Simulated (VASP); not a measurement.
# S: single point with PBEsol

S:

```
CELL_PARAMETERS angstrom
5.20998 3.00798 1.45850
-5.20998 3.00798 1.45850
0.00000 -6.01596 1.45850
ATOMIC_POSITIONS crystal
S 0.59431 0.35371 0.24328
S 0.24328 0.59431 0.35371
S 0.35371 0.24328 0.59431
S 0.40569 0.64629 0.75672
S 0.75672 0.40569 0.64629
S 0.64629 0.75672 0.40569
```

```yaml
Program: VASP 6.6.1
Task: single point
Functional: PBEsol
Potentials_or_basis: VASP PAW PBE potentials, release 64 (S)
Cutoff: 520 eV
k_mesh: 9 × 9 × 9
Occupations: gaussian, width 0.02 eV
Spin: no spin polarisation
```

```yaml
Pressure: -0.4 GPa
Largest_force: 0.106 eV/Å
Band_gap_on_the_k_mesh: 2.08 eV (least direct gap 2.15 eV)
```

Forces in eV/Å, atoms in the order of the input:
```
S   -0.052 -0.061  0.070
S    0.079 -0.014  0.070
S   -0.027  0.075  0.070
S    0.052  0.061 -0.070
S   -0.079  0.014 -0.070
S    0.027 -0.075 -0.070
```

Stress tensor (GPa, compression positive):
```
-0.49  0.00  0.00
 0.00 -0.49  0.00
 0.00  0.00 -0.23
```

Levels at points of the mesh, in eV from the valence-band top:
```tsv
k point	band 15	band 16	band 17	band 18	band 19	band 20	band 21	band 22
(0.00, 0.00, 0.00)	-0.86	-0.86	-0.66	-0.66	2.50	2.50	3.46	3.46
```

It took 13 min on 1 thread of Oxide Virtual Turin-like Processor, on a shared host, peak memory 0.46 GiB.

Caveat: this functional lacks dispersion, which holds the molecules together, so the pressure and a relaxed volume are unreliable; the PAW data sets were made with another functional, which shifts forces and pressure a little. A k mesh can miss the band edges.
